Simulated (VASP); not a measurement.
# Nb (Im-3m) in VASP: a series of runs

The runs below take Nb through single point, with PBE.

Everything below comes from runs of VASP 6.6.1. Logs are shortened: lines on timing, memory, paths and dates and some standing lists are left out, and cuts for length are marked.

## 1. The cell of the first run

The structure is cubic, space group Im-3m (No. 229). Conventional cell: a = 3.310 Å, b = 3.310 Å, c = 3.310 Å, α = 90.00°, β = 90.00°, γ = 90.00°. Nb (site symmetry m-3m) has 14 Nb at 2.87 to 3.31 Å within 3.8 Å.

## 2. Single point, PBE

File INCAR:

```
SYSTEM = Nb
ALGO = Normal
EDIFF = 1E-6
ENCUT = 500
GGA = PE
GGA_COMPAT = .FALSE.
ISIF = 2
ISMEAR = 0
LASPH = .TRUE.
LCHARG = .FALSE.
LREAL = .FALSE.
LWAVE = .FALSE.
NBANDS = 12
NELM = 120
PREC = Accurate
SIGMA = 0.05
```

File KPOINTS:

```
k-points
0
G
  18 18 18
  0 0 0
```

File POSCAR:

```
Nb
1.0
   -1.6551797847      1.6551797847      1.6551797847
    1.6551797847     -1.6551797847      1.6551797847
    1.6551797847      1.6551797847     -1.6551797847
Nb
1
Direct
    0.0000000000      0.0000000000      0.0000000000
```

Potentials or basis: VASP PAW PBE potentials, release 64 (Nb_sv).

Started as:

```bash
$ cat potpaw_PBE.64/Nb_sv/POTCAR > POTCAR
$ mpirun -np 1 vasp_std > vasp.out
```

OUTCAR:

```text
SYSTEM = Nb
   EDIFF = 1E-6
   ENCUT = 500
   GGA = PE
   ISIF = 2
   ISMEAR = 0
   LASPH = .TRUE.
   LREAL = .FALSE.
   NELM = 120
   PREC = Accurate

 ion  position               nearest neighbor table
   1  0.000  0.000  0.000-

  LATTYP: Found a body centered cubic cell.
 ALAT       =     3.3103595694

  Lattice vectors:

 A1 = (  -1.6551797847,   1.6551797847,   1.6551797847)
 A2 = (   1.6551797847,  -1.6551797847,   1.6551797847)
 A3 = (   1.6551797847,   1.6551797847,  -1.6551797847)

Analysis of symmetry for initial positions (statically):
=====================================================================
 Subroutine PRICEL returns:
 Original cell was already a primitive cell.

 Routine SETGRP: Setting up the symmetry group for a
 body centered cubic supercell.

 Subroutine GETGRP returns: Found 48 space group operations
 (whereof 48 operations were pure point group operations)
 out of a pool of 48 trial point group operations.

The static configuration has the point symmetry O_h .

Analysis of symmetry for dynamics (positions and initial velocities):
=====================================================================
 Subroutine PRICEL returns:
 Original cell was already a primitive cell.

 Routine SETGRP: Setting up the symmetry group for a
 body centered cubic supercell.

 Subroutine GETGRP returns: Found 48 space group operations
 (whereof 48 operations were pure point group operations)
 out of a pool of 48 trial point group operations.

The dynamic configuration has the point symmetry O_h .

 Subroutine INISYM returns: Found 48 space group operations
 (whereof 48 operations are pure point group operations),
 and found     1 'primitive' translations

----------------------------------------------------------------------------------------

                                     Primitive cell

  volume of cell :      18.1383

  direct lattice vectors                    reciprocal lattice vectors
    -1.655179785  1.655179785  1.655179785     0.000000000  0.302081988  0.302081988
     1.655179785 -1.655179785  1.655179785     0.302081988  0.000000000  0.302081988
     1.655179785  1.655179785 -1.655179785     0.302081988  0.302081988  0.000000000

  length of vectors
     2.866855483  2.866855483  2.866855483     0.427208444  0.427208444  0.427208444

[... 84 lines left out ...]
   ISIF   =      2    stress and relaxation
   ISYM   =      2    0-nonsym 1-usesym 2-fastsym
   POTIM  = 0.5000    time-step for ionic-motion
   TEBEG  =    0.0;   TEEND  =   0.0 temperature during run
   PSTRESS=    0.0 pullay stress
   NELECT =      13.0000    total number of electrons
   NUPDOWN=      -1.0000    fix difference up-down
   EMIN   =  10.00;   EMAX   =-10.00  energy-range for DOS
   EFERMI =   0.00;   METHOD = LEGACY
   ISMEAR =     0;   SIGMA  =   0.05  broadening in eV -4-tet -1-fermi 0-gaus
   EFERMI_NEDOS =   21; number of points for ismear=-14 and -15
   IALGO  =     38    algorithm
   IMIX   =      4    mixing-type and parameters
     AMIX     =   0.40;   BMIX     =  1.00
     AMIX_MAG =   1.60;   BMIX_MAG =  1.00
  volume/ion in A,a.u.               =      18.14       122.40
  Fermi-wavevector in a.u.,A,eV,Ry     =   1.465067  2.768575 29.203829  2.146421
  Thomas-Fermi vector in A             =   2.580968
   LORBIT       =      0    0 simple, 1 ext, 2 COOP (PROOUT), +10 PAW based schemes
   GGA     = PE    functional components
   LHFCALC =     F    Hartree Fock is set to
   AEXX    =    0.0000 exact exchange contribution
   IVDW    =     0    specifies the selected vdW correction
   LEPSILON=     F    determine dielectric tensor
   LRPA    =     F    only Hartree local field effects (RPA)
 non-spin polarized calculation
 Gauss-broadening in eV      SIGMA  =   0.05
  energy-cutoff  :      500.00
  volume of cell :       18.14
 maximum number of plane-waves:       473
 NGX is ok and might be reduce to    24

 number of electron      13.0000000 magnetization

 Free energy of the ion-electron system (eV)
  ---------------------------------------------------
  ext. energy  EPLUGINS =         0.00000000
  ---------------------------------------------------
  free energy    TOTEN  =       -10.21650808 eV

  energy without entropy =      -10.21433700  energy(sigma->0) =      -10.21542254

 E-fermi :  11.0552     XC(G=0): -12.4641

 val. band max:       11.0392471687   @ k =   0.2778   0.0000   0.0000
 cond. band min:      11.0571510750   @ k =   0.3333   0.2222   0.0000
 fundamental gap:      0.0179039063
 Fermi energy:        11.0551940851

 k-point     1 :       0.0000    0.0000    0.0000
  band No.  band energies     occupation
      1     -43.2966      2.00000
      2     -18.6086      2.00000
      3     -18.6086      2.00000
      4     -18.6086      2.00000
      5       5.1489      2.00000
      6      11.4497      0.00000
      7      11.4497      0.00000
      8      11.4497      0.00000
      9      14.3360      0.00000
     10      14.3360      0.00000
     11      25.2820      0.00000
     12      25.2820      0.00000
[... 331 lines left out ...]
 k-point    24 :       0.3889    0.1111    0.0000
  band No.  band energies     occupation
      1     -43.0580      2.00000
      2     -19.8529      2.00000
      3     -19.0654      2.00000
      4     -18.6780      2.00000
      5       7.7707      2.00000
      6       9.5758      2.00000
      7      12.1718      0.00000
      8      14.2205      0.00000
      9      15.2895      0.00000
     10      17.7536      0.00000
     11      22.9034      0.00000
     12      23.6050      0.00000

 [... further k-points ...]

------------------------ aborting loop because EDIFF is reached ----------------------------------------

  FORCE on cell =-STRESS in cart. coord.  units (eV):
  Direction    XX          YY          ZZ          XY          YZ          ZX
  --------------------------------------------------------------------------------------
  -------------------------------------------------------------------------------------
  Total       -0.0411046     -0.0411046     -0.0411046     -0.0000000      0.0000000      0.0000000
  in kB       -3.6308242     -3.6308242     -3.6308242     -0.0000000      0.0000000      0.0000000
  external PRESSURE =      -3.6308242 kB  Pullay stress =       0.0000000 kB

 VOLUME and BASIS-vectors are now :
 -----------------------------------------------------------------------------
  energy-cutoff  :      500.00
  volume of cell :       18.14
      direct lattice vectors                 reciprocal lattice vectors
    -1.655179785  1.655179785  1.655179785     0.000000000  0.302081988  0.302081988
     1.655179785 -1.655179785  1.655179785     0.302081988  0.000000000  0.302081988
     1.655179785  1.655179785 -1.655179785     0.302081988  0.302081988  0.000000000

 POSITION                                       TOTAL-FORCE (eV/Angst)
 -----------------------------------------------------------------------------------
      0.00000      0.00000      0.00000         0.000000      0.000000     -0.000000
 -----------------------------------------------------------------------------------
    total drift:                                0.000000     -0.000000     -0.000000

  FREE ENERGIE OF THE ION-ELECTRON SYSTEM (eV)
  ---------------------------------------------------
  free  energy   TOTEN  =       -10.2165080836 eV

  energy  without entropy=      -10.2143369987  energy(sigma->0) =      -10.21542254
```

stdout:

```text
POSCAR found type information on POSCAR Nb
 POSCAR found :  1 types and       1 ions
 scaLAPACK will be used
 LDA part: xc-table for (Slater+PW92), standard interpolation
 POSCAR, INCAR and KPOINTS ok, starting setup
 FFT: planning ... GRIDC
 FFT: planning ... GRID_SOFT
 FFT: planning ... GRID
 WAVECAR not read
 entering main loop
```

Wall time 29 s (1 thread of Intel Xeon 8481C, shared host); peak memory 0.17 GiB.

Results:

| Item | Value |
| --- | --- |
| Free energy | -10.2165 eV |
| Pressure | -0.4 GPa |
| Band gap on the k mesh | zero (an odd number of electrons rules out a gap without spin polarisation) |

## 3. Single point, PBE (18.14 Å³/atom)

File INCAR:

```
ALGO = Normal
EDIFF = 1E-6
ENCUT = 500
GGA = PE
GGA_COMPAT = F
ISIF = 2
ISMEAR = 0
LASPH = T
LCHARG = F
LREAL = F
LWAVE = F
NBANDS = 12
NELM = 120
PREC = Accurate
SIGMA = 0.05
```

File KPOINTS:

```
k-points
0
Gamma
  18 18 18
```

POSCAR is that of step 2.

Potentials or basis: VASP PAW PBE potentials, release 64 (Nb_sv).

Started as:

```bash
$ cat potpaw_PBE.64/Nb_sv/POTCAR > POTCAR
$ mpirun -np 1 vasp_std > vasp.out
```

OUTCAR:

```text
EDIFF = 1E-6
   ENCUT = 500
   GGA = PE
   ISIF = 2
   ISMEAR = 0
   LASPH = T
   LREAL = F
   NELM = 120
   PREC = Accurate

 ion  position               nearest neighbor table
   1  0.000  0.000  0.000-

  LATTYP: Found a body centered cubic cell.
 ALAT       =     3.3103595694

  Lattice vectors:

 A1 = (  -1.6551797847,   1.6551797847,   1.6551797847)
 A2 = (   1.6551797847,  -1.6551797847,   1.6551797847)
 A3 = (   1.6551797847,   1.6551797847,  -1.6551797847)

Analysis of symmetry for initial positions (statically):
[... 538 lines left out ...]

 [... further k-points ...]

------------------------ aborting loop because EDIFF is reached ----------------------------------------

  FORCE on cell =-STRESS in cart. coord.  units (eV):
  Direction    XX          YY          ZZ          XY          YZ          ZX
  --------------------------------------------------------------------------------------
  -------------------------------------------------------------------------------------
  Total       -0.0411046     -0.0411046     -0.0411046     -0.0000000      0.0000000      0.0000000
  in kB       -3.6308242     -3.6308242     -3.6308242     -0.0000000      0.0000000      0.0000000
  external PRESSURE =      -3.6308242 kB  Pullay stress =       0.0000000 kB

 VOLUME and BASIS-vectors are now :
 -----------------------------------------------------------------------------
  energy-cutoff  :      500.00
  volume of cell :       18.14
      direct lattice vectors                 reciprocal lattice vectors
    -1.655179785  1.655179785  1.655179785     0.000000000  0.302081988  0.302081988
     1.655179785 -1.655179785  1.655179785     0.302081988  0.000000000  0.302081988
     1.655179785  1.655179785 -1.655179785     0.302081988  0.302081988  0.000000000

 POSITION                                       TOTAL-FORCE (eV/Angst)
 -----------------------------------------------------------------------------------
      0.00000      0.00000      0.00000         0.000000      0.000000     -0.000000
 -----------------------------------------------------------------------------------
    total drift:                                0.000000     -0.000000     -0.000000

  FREE ENERGIE OF THE ION-ELECTRON SYSTEM (eV)
  ---------------------------------------------------
  free  energy   TOTEN  =       -10.2165080836 eV

  energy  without entropy=      -10.2143369987  energy(sigma->0) =      -10.21542254
```

Run time: 18 s. Hardware: 1 thread of Intel Xeon 8481C, shared host; peak memory 0.17 GiB.

What came out:

```
Free energy            : -10.2165 eV
Pressure               : -0.4 GPa
Band gap on the k mesh : zero (an odd number of electrons rules out a gap without spin polarisation)
```

Levels at points of the mesh, in eV from the Fermi level:
```csv
k point,band 2,band 3,band 4,band 5,band 6,band 7,band 8,band 9,band 10,band 11
"(0.00, 0.00, 0.00)",-29.66,-29.66,-29.66,-5.91,0.39,0.39,0.39,3.28,3.28,14.23
"(0.50, 0.00, 0.00)",-30.99,-30.08,-29.68,-3.67,-1.61,2.27,3.31,3.98,6.34,11.63
"(0.50, 0.50, 0.50)",-30.57,-30.57,-30.57,-3.65,-3.65,5.58,5.58,5.58,9.04,9.04
```

## 4. Single point, PBE (18.14 Å³/atom)

INCAR is that of step 3.

KPOINTS is that of step 3.

File POSCAR:

```
Nb
1.0
   -1.6551797852      1.6551797852      1.6551797852
    1.6551797852     -1.6551797852      1.6551797852
    1.6551797852      1.6551797852     -1.6551797852
Nb
1
Direct
    0.0000000000      0.0000000000      0.0000000000
```

Potentials or basis: VASP PAW PBE potentials, release 64 (Nb_sv).

Started as:

```bash
$ cat potpaw_PBE.64/Nb_sv/POTCAR > POTCAR
$ mpirun -np 1 vasp_std > vasp.out
```

OUTCAR:

```text
EDIFF = 1E-6
   ENCUT = 500
   GGA = PE
   ISIF = 2
   ISMEAR = 0
   LASPH = T
   LREAL = F
   NELM = 120
   PREC = Accurate

 ion  position               nearest neighbor table
   1  0.000  0.000  0.000-

  LATTYP: Found a body centered cubic cell.
 ALAT       =     3.3103595704

  Lattice vectors:

 A1 = (  -1.6551797852,   1.6551797852,   1.6551797852)
 A2 = (   1.6551797852,  -1.6551797852,   1.6551797852)
 A3 = (   1.6551797852,   1.6551797852,  -1.6551797852)

Analysis of symmetry for initial positions (statically):
=====================================================================
 Subroutine PRICEL returns:
 Original cell was already a primitive cell.

 Routine SETGRP: Setting up the symmetry group for a
 body centered cubic supercell.

 Subroutine GETGRP returns: Found 48 space group operations
 (whereof 48 operations were pure point group operations)
 out of a pool of 48 trial point group operations.

The static configuration has the point symmetry O_h .

Analysis of symmetry for dynamics (positions and initial velocities):
=====================================================================
 Subroutine PRICEL returns:
[... 168 lines left out ...]
      4     -18.6086      2.00000
      5       5.1489      2.00000
      6      11.4497      0.00000
      7      11.4497      0.00000
      8      11.4497      0.00000
      9      14.3360      0.00000
     10      14.3360      0.00000
     11      25.2820      0.00000
     12      25.2820      0.00000
[... 331 lines left out ...]
 k-point    24 :       0.3889    0.1111    0.0000
  band No.  band energies     occupation
      1     -43.0580      2.00000
      2     -19.8529      2.00000
      3     -19.0654      2.00000
      4     -18.6780      2.00000
      5       7.7707      2.00000
      6       9.5758      2.00000
      7      12.1718      0.00000
      8      14.2205      0.00000
      9      15.2895      0.00000
     10      17.7536      0.00000
     11      22.9034      0.00000
     12      23.6050      0.00000

 [... further k-points ...]

------------------------ aborting loop because EDIFF is reached ----------------------------------------

  FORCE on cell =-STRESS in cart. coord.  units (eV):
  Direction    XX          YY          ZZ          XY          YZ          ZX
  --------------------------------------------------------------------------------------
  -------------------------------------------------------------------------------------
  Total       -0.0411046     -0.0411046     -0.0411046      0.0000000      0.0000000     -0.0000000
  in kB       -3.6308263     -3.6308263     -3.6308263      0.0000000      0.0000000     -0.0000000
  external PRESSURE =      -3.6308263 kB  Pullay stress =       0.0000000 kB

 VOLUME and BASIS-vectors are now :
 -----------------------------------------------------------------------------
  energy-cutoff  :      500.00
  volume of cell :       18.14
      direct lattice vectors                 reciprocal lattice vectors
    -1.655179785  1.655179785  1.655179785     0.000000000  0.302081988  0.302081988
     1.655179785 -1.655179785  1.655179785     0.302081988  0.000000000  0.302081988
     1.655179785  1.655179785 -1.655179785     0.302081988  0.302081988  0.000000000

 POSITION                                       TOTAL-FORCE (eV/Angst)
 -----------------------------------------------------------------------------------
      0.00000      0.00000      0.00000         0.000000     -0.000000      0.000000
 -----------------------------------------------------------------------------------
    total drift:                                0.000000      0.000000     -0.000000

  FREE ENERGIE OF THE ION-ELECTRON SYSTEM (eV)
  ---------------------------------------------------
  free  energy   TOTEN  =       -10.2165080827 eV

  energy  without entropy=      -10.2143369978  energy(sigma->0) =      -10.21542254
```

It took 27 s on 1 thread of Intel Xeon 8481C, shared host; peak memory 0.16 GiB.

What came out:

* Free energy: -10.2165 eV
* Pressure: -0.4 GPa
* Band gap on the k mesh: zero (an odd number of electrons rules out a gap without spin polarisation)
